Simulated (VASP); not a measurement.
# Ca2VO4 (I4/mmm) in VASP: single point with r2SCAN

Aim: the single point of Ca2VO4 with r2SCAN.

Program: VASP 6.6.1. These are calculated values, not measurements. Logs are shortened: lines on timing, memory, paths and dates and some standing lists are left out, and cuts for length are marked.

**1. The cell of the first run**

Symmetry: I4/mmm, No. 139, tetragonal system. Conventional cell: a = 3.653 Å, b = 3.653 Å, c = 11.802 Å, α = 90.00°, β = 90.00°, γ = 90.00°. Within 2.3 Å of V (site symmetry 4/mmm) lie 6 O at 1.72 to 1.83 Å. Within 2.4 Å of O (site symmetry mmm) lie 2 V at 1.83 Å. O (site symmetry 4mm) has 1 V at 1.72 Å within 2.3 Å. Ca (site symmetry 4mm) has 9 O at 2.45 to 2.58 Å and 4 V at 3.11 Å within 3.2 Å.

**2. Single point, r2SCAN**

File POSCAR:

```
Ca2VO4
1.0
    0.0000000000      3.6529596700      0.0000000000
    3.6529596700      0.0000000000      0.0000000000
    1.8264798300      1.8264798300     -5.9011163300
V O Ca
1 4 2
Direct
    0.0000000000      0.0000000000      0.0000000000
    0.5000000000      0.0000000000      0.0000000000
    0.0000000000      0.5000000000      0.0000000000
    0.1460000000      0.1460000000      0.7080000000
    0.8540000000      0.8540000000      0.2920000000
    0.3540000000      0.3540000000      0.2920000000
    0.6460000000      0.6460000000      0.7080000000
```

File INCAR.step1:

```
SYSTEM = Ca2VO4
ALGO     = Normal         ! electronic algorithm
EDIFF    = 1E-4           ! SCF threshold, eV
ENCUT    = 520            ! plane-wave cutoff, eV
GGA      = PE             ! functional
ISMEAR   = -1             ! smearing method
LASPH    = .True.         ! aspherical terms in the spheres
LCHARG   = .False.        ! write CHGCAR
LREAL    = .False.        ! projectors in reciprocal space
LWAVE    = .True.         ! write WAVECAR
NBANDS   = 38             ! bands
NELM     = 60             ! most SCF steps
PREC     = Accurate       ! precision mode
SIGMA    = 0.1            ! smearing width, eV
```

File INCAR.step2:

```
SYSTEM = Ca2VO4
ALGO     = Normal         ! electronic algorithm
EDIFF    = 1E-6           ! SCF threshold, eV
ENCUT    = 520            ! plane-wave cutoff, eV
ISIF     = 2              ! what is computed and relaxed
ISMEAR   = -1             ! smearing method
ISTART   = 1            
LASPH    = .True.         ! aspherical terms in the spheres
LCHARG   = .True.         ! write CHGCAR
LELF     = .True.         ! ELF
LMIXTAU  = .True.       
LREAL    = .False.        ! projectors in reciprocal space
LVHAR    = .True.       
LWAVE    = .False.        ! write WAVECAR
METAGGA  = R2SCAN         ! meta-GGA
NBANDS   = 38             ! bands
NELM     = 60             ! most SCF steps
PREC     = Accurate       ! precision mode
SIGMA    = 0.1            ! smearing width, eV
```

File KPOINTS:

```
k-points
0
Gamma
  5 5 5
  0 0 0
```

Potentials or basis: VASP PAW PBE potentials, release 64 (V_sv, O, Ca_sv).

Launch:

```bash
cat potpaw_PBE.64/V_sv/POTCAR potpaw_PBE.64/O/POTCAR potpaw_PBE.64/Ca_sv/POTCAR > POTCAR
cp INCAR.step1 INCAR
mpirun -np 1 vasp_std > vasp.out
cp INCAR.step2 INCAR
mpirun -np 1 vasp_std > vasp.out
```

OUTCAR:

```text
SYSTEM = Ca2VO4
   EDIFF = 1E-6
   ENCUT = 520
   ISIF = 2
   ISMEAR = -1
   ISTART = 1
   LASPH = .True.
   LREAL = .False.
   METAGGA = R2SCAN
   NELM = 60
   PREC = Accurate

 ion  position               nearest neighbor table
   1  0.000  0.000  0.000-   4 1.72   5 1.72   2 1.83   3 1.83   3 1.83   2 1.83
   2  0.500  0.000  0.000-   1 1.83   1 1.83   7 2.51   6 2.51   6 2.51   7 2.51
   3  0.000  0.500  0.000-   1 1.83   1 1.83   7 2.51   6 2.51   7 2.51   6 2.51
   4  0.146  0.146  0.708-   1 1.72   6 2.45
   5  0.854  0.854  0.292-   1 1.72   7 2.45
   6  0.354  0.354  0.292-   4 2.45   3 2.51   2 2.51   2 2.51   3 2.51
   7  0.646  0.646  0.708-   5 2.45   3 2.51   2 2.51   2 2.51   3 2.51

  LATTYP: Found a body centered tetragonal cell.
 ALAT       =     3.6529596700
 C/A-ratio  =     3.2308685905

  Lattice vectors:

 A1 = (  -1.8264798300,   1.8264798400,   5.9011163300)
 A2 = (   1.8264798400,  -1.8264798300,   5.9011163300)
 A3 = (   1.8264798300,   1.8264798300,  -5.9011163300)

Analysis of symmetry for initial positions (statically):
=====================================================================
 Subroutine PRICEL returns:
 Original cell was already a primitive cell.

 Routine SETGRP: Setting up the symmetry group for a
 body centered tetragonal supercell.

 Subroutine GETGRP returns: Found 16 space group operations
 (whereof 16 operations were pure point group operations)
 out of a pool of 16 trial point group operations.

The static configuration has the point symmetry D_4h.

Analysis of symmetry for dynamics (positions and initial velocities):
=====================================================================
 Subroutine PRICEL returns:
 Original cell was already a primitive cell.

 Routine SETGRP: Setting up the symmetry group for a
 body centered tetragonal supercell.

 Subroutine GETGRP returns: Found 16 space group operations
 (whereof 16 operations were pure point group operations)
 out of a pool of 16 trial point group operations.

The dynamic configuration has the point symmetry D_4h.

 Subroutine INISYM returns: Found 16 space group operations
 (whereof 16 operations are pure point group operations),
 and found     1 'primitive' translations

----------------------------------------------------------------------------------------

                                     Primitive cell

  volume of cell :      78.7452

  direct lattice vectors                    reciprocal lattice vectors
     0.000000000  3.652959670  0.000000000     0.000000000  0.273750627  0.084729731
     3.652959670  0.000000000  0.000000000     0.273750627  0.000000000  0.084729731
     1.826479830  1.826479830 -5.901116330     0.000000000  0.000000000 -0.169459462

  length of vectors
     3.652959670  3.652959670  6.441679213     0.286563314  0.286563314  0.169459462

  position of ions in fractional coordinates (direct lattice)
     0.000000000  0.000000000  0.000000000
     0.500000000  0.000000000  0.000000000
     0.000000000  0.500000000  0.000000000
     0.146000000  0.146000000  0.708000000
     0.854000000  0.854000000  0.292000000
     0.354000000  0.354000000  0.292000000
     0.646000000  0.646000000  0.708000000

  ion indices of the primitive-cell ions
   primitive index   ion index
                 1           1
                 2           2
                 3           3
                 4           4
                 5           5
                 6           6
                 7           7

----------------------------------------------------------------------------------------

 KPOINTS: k-points

Automatic generation of k-mesh.
 Grid dimensions read from file:
 generate k-points for:    5    5    5

 Generating k-lattice:

  Cartesian coordinates                     Fractional coordinates (reciprocal lattice)
     0.000000000  0.054750125  0.016945946     0.200000000  0.000000000  0.000000000
     0.054750125  0.000000000  0.016945946     0.000000000  0.200000000  0.000000000
     0.000000000  0.000000000 -0.033891892     0.000000000  0.000000000  0.200000000

  Length of vectors
     0.057312663  0.057312663  0.033891892

  Shift w.r.t. Gamma in fractional coordinates (k-lattice)
     0.000000000  0.000000000  0.000000000

 Subroutine IBZKPT returns following result:
 ===========================================

 Found     18 irreducible k-points:

 Following reciprocal coordinates:
            Coordinates               Weight
  0.000000  0.000000  0.000000      1.000000
  0.200000  0.000000  0.000000      8.000000
  0.400000  0.000000 -0.000000      8.000000
  0.200000  0.200000  0.000000      8.000000
  0.400000  0.200000  0.000000     16.000000
 -0.400000  0.200000  0.000000     16.000000
[... 10 lines left out ...]
  0.000000  0.000000  0.400000      2.000000
 -0.200000  0.000000  0.400000      4.000000
   k-points           NKPTS =     18   k-points in BZ     NKDIM =     18   number of bands    NBANDS=     38
   number of dos      NEDOS =    301   number of ions     NIONS =      7
   total plane-waves  NPLWV =  37632
   dimension x,y,z NGX =    28 NGY =   28 NGZ =   48
   dimension x,y,z NGXF=    56 NGYF=   56 NGZF=   96
   ions per type =               1   4   2
   NGX,Y,Z   is equivalent  to a cutoff of  12.74, 12.74, 12.39 a.u.
   NGXF,Y,Z  is equivalent  to a cutoff of  25.49, 25.49, 24.78 a.u.
 SYSTEM =  Ca2VO4
   PREC   = accura    normal or accurate (medium, high low for compatibility)
   ISTART =      1    job   : 0-new  1-cont  2-samecut
   ICHARG =      0    charge: 1-file 2-atom 10-const
   ISPIN  =      1    spin polarized calculation?
   LNONCOLLINEAR =      F non collinear calculations
   LSORBIT =      F    spin-orbit coupling
   LASPH  =      T    aspherical Exc in radial PAW
   ENCUT  =  520.0 eV  38.22 Ry    6.18 a.u.   6.79  6.79 11.98*2*pi/ulx,y,z
   NELM   =     60;   NELMIN=  2; NELMDL=  0     # of ELM steps
   EDIFF  = 0.1E-05   stopping-criterion for ELM
   LREAL  =      F    real-space projection
   EDIFFG = 0.1E-04   stopping-criterion for IOM
   NSW    =      0    number of steps for IOM
   IBRION =     -1    ionic relax: 0-MD 1-quasi-New 2-CG
   NFREE  =      0    steps in history (QN), initial steepest desc. (CG)
   ISIF   =      2    stress and relaxation
   ISYM   =      2    0-nonsym 1-usesym 2-fastsym
   POTIM  = 0.5000    time-step for ionic-motion
   TEBEG  =    0.0;   TEEND  =   0.0 temperature during run
   PSTRESS=    0.0 pullay stress
   NELECT =      57.0000    total number of electrons
   NUPDOWN=      -1.0000    fix difference up-down
   EMIN   =  10.00;   EMAX   =-10.00  energy-range for DOS
   EFERMI =   0.00;   METHOD = LEGACY
   ISMEAR =    -1;   SIGMA  =   0.10  broadening in eV -4-tet -1-fermi 0-gaus
   EFERMI_NEDOS =   21; number of points for ismear=-14 and -15
   IALGO  =     38    algorithm
   IMIX   =      4    mixing-type and parameters
     AMIX     =   0.40;   BMIX     =  1.00
     AMIX_MAG =   1.60;   BMIX_MAG =  1.00
  volume/ion in A,a.u.               =      11.25        75.91
  Fermi-wavevector in a.u.,A,eV,Ry     =   1.469914  2.777734 29.397373  2.160646
  Thomas-Fermi vector in A             =   2.585234
   LORBIT       =      0    0 simple, 1 ext, 2 COOP (PROOUT), +10 PAW based schemes
   METAGGA = R2SCAN    functional components
   LHFCALC =     F    Hartree Fock is set to
   AEXX    =    0.0000 exact exchange contribution
   IVDW    =     0    specifies the selected vdW correction
   LEPSILON=     F    determine dielectric tensor
   LRPA    =     F    only Hartree local field effects (RPA)
 non-spin polarized calculation
  energy-cutoff  :      520.00
  volume of cell :       78.75
 maximum number of plane-waves:      2137
   NGX = 13   NGY = 13   NGZ = 23

 number of electron      56.9999980 magnetization

 Free energy of the ion-electron system (eV)
  ---------------------------------------------------
  ext. energy  EPLUGINS =         0.00000000
  ---------------------------------------------------
  free energy    TOTEN  =       -71.86742945 eV

  energy without entropy =      -71.77418249  energy(sigma->0) =      -71.82080597

 E-fermi :   7.6378     XC(G=0): -11.9644

 val. band max:        7.5761634483   @ k =   0.2000   0.0000   0.0000
 cond. band min:       7.6813684912   @ k =   0.2000   0.0000   0.0000
 fundamental gap:      0.1052050429
 Fermi energy:         7.6377500691

 k-point     1 :       0.0000    0.0000    0.0000
  band No.  band energies     occupation
      1     -61.2458      2.00000
      2     -35.9670      2.00000
      3     -35.9215      2.00000
      4     -34.4720      2.00000
      5     -33.9505      2.00000
      6     -33.9505      2.00000
[... 30 lines left out ...]
     37      11.3913      0.00000
     38      11.3913      0.00000

 k-point     2 :       0.2000    0.0000    0.0000
  band No.  band energies     occupation
      1     -61.2451      2.00000
      2     -35.9590      2.00000
      3     -35.9193      2.00000
      4     -34.4728      2.00000
      5     -33.9770      2.00000
      6     -33.9492      2.00000
[... 30 lines left out ...]
     37      11.4356      0.00000
     38      11.6341      0.00000

 k-point     3 :       0.4000    0.0000   -0.0000
  band No.  band energies     occupation
      1     -61.2440      2.00000
      2     -35.9425      2.00000
      3     -35.9194      2.00000
      4     -34.4740      2.00000
      5     -34.0193      2.00000
      6     -33.9470      2.00000
[... 30 lines left out ...]
     37      12.0155      0.00000
[... 535 lines left out ...]
 k-point    17 :       0.0000    0.0000    0.4000
  band No.  band energies     occupation
      1     -61.2458      2.00000
      2     -35.9590      2.00000
      3     -35.9302      2.00000
      4     -34.4711      2.00000
      5     -33.9505      2.00000
      6     -33.9505      2.00000
[... 30 lines left out ...]
     37      11.3195      0.00000
     38      11.4145      0.00000

 k-point    18 :      -0.2000    0.0000    0.4000
  band No.  band energies     occupation
      1     -61.2451      2.00000
      2     -35.9479      2.00000
      3     -35.9311      2.00000
      4     -34.4720      2.00000
      5     -33.9770      2.00000
      6     -33.9492      2.00000
[... 30 lines left out ...]
     37      11.6577      0.00000
     38      11.7809      0.00000

------------------------ aborting loop because EDIFF is reached ----------------------------------------

  FORCE on cell =-STRESS in cart. coord.  units (eV):
  Direction    XX          YY          ZZ          XY          YZ          ZX
  --------------------------------------------------------------------------------------
  -------------------------------------------------------------------------------------
  Total        8.3703407      8.3703407     17.5496760      0.0000000      0.0000000      0.0000000
  in kB      170.3059370    170.3059370    357.0719647      0.0000000      0.0000003      0.0000003
  external PRESSURE =     232.5612795 kB  Pullay stress =       0.0000000 kB

 VOLUME and BASIS-vectors are now :
 -----------------------------------------------------------------------------
  energy-cutoff  :      520.00
  volume of cell :       78.75
      direct lattice vectors                 reciprocal lattice vectors
     0.000000000  3.652959670  0.000000000     0.000000000  0.273750627  0.084729731
     3.652959670  0.000000000  0.000000000     0.273750627  0.000000000  0.084729731
     1.826479830  1.826479830 -5.901116330     0.000000000  0.000000000 -0.169459462

 POSITION                                       TOTAL-FORCE (eV/Angst)
 -----------------------------------------------------------------------------------
      0.00000      0.00000      0.00000         0.000000      0.000000      0.000000
      0.00000      1.82648      0.00000        -0.000000     -0.000000      0.000000
      1.82648      0.00000      0.00000         0.000000      0.000000      0.000000
      1.82648      1.82648     -4.17799         0.000000      0.000000      7.129489
      3.65296      3.65296     -1.72313        -0.000000     -0.000000     -7.129489
      1.82648      1.82648     -1.72313         0.000000      0.000000      0.770367
      3.65296      3.65296     -4.17799        -0.000000     -0.000000     -0.770367
 -----------------------------------------------------------------------------------
    total drift:                                0.000000      0.000000     -0.000000

  FREE ENERGIE OF THE ION-ELECTRON SYSTEM (eV)
  ---------------------------------------------------
  free  energy   TOTEN  =       -71.8674294456 eV

  energy  without entropy=      -71.7741824871  energy(sigma->0) =      -71.82080597
```

Wall time 3.6 min (1 thread of Intel Xeon Platinum 8175M at 2.50GHz (Skylake/Cascade Lake), shared host); peak memory 0.22 GiB.

What came out:

- Free energy: -71.8674 eV
- Pressure: 23.3 GPa
- Largest force: 7.129 eV/Å

Forces on the atoms (eV/Å):
```
V    0.000  0.000  0.000
O    0.000  0.000  0.000
O    0.000  0.000  0.000
O    0.000  0.000  7.129
O    0.000  0.000 -7.129
Ca   0.000  0.000  0.770
Ca   0.000  0.000 -0.770
```

Caveat: the k points lie up to 0.36 Å⁻¹ apart; the PAW data sets were made with another functional, which shifts forces and pressure a little; an odd number of electrons without spin polarisation forces a metal; a magnetic or distorted state may lie lower; the run has no spin polarisation; semilocal functionals often make such compounds metallic where correlation or magnetic order opens a gap, which also shifts bond lengths.
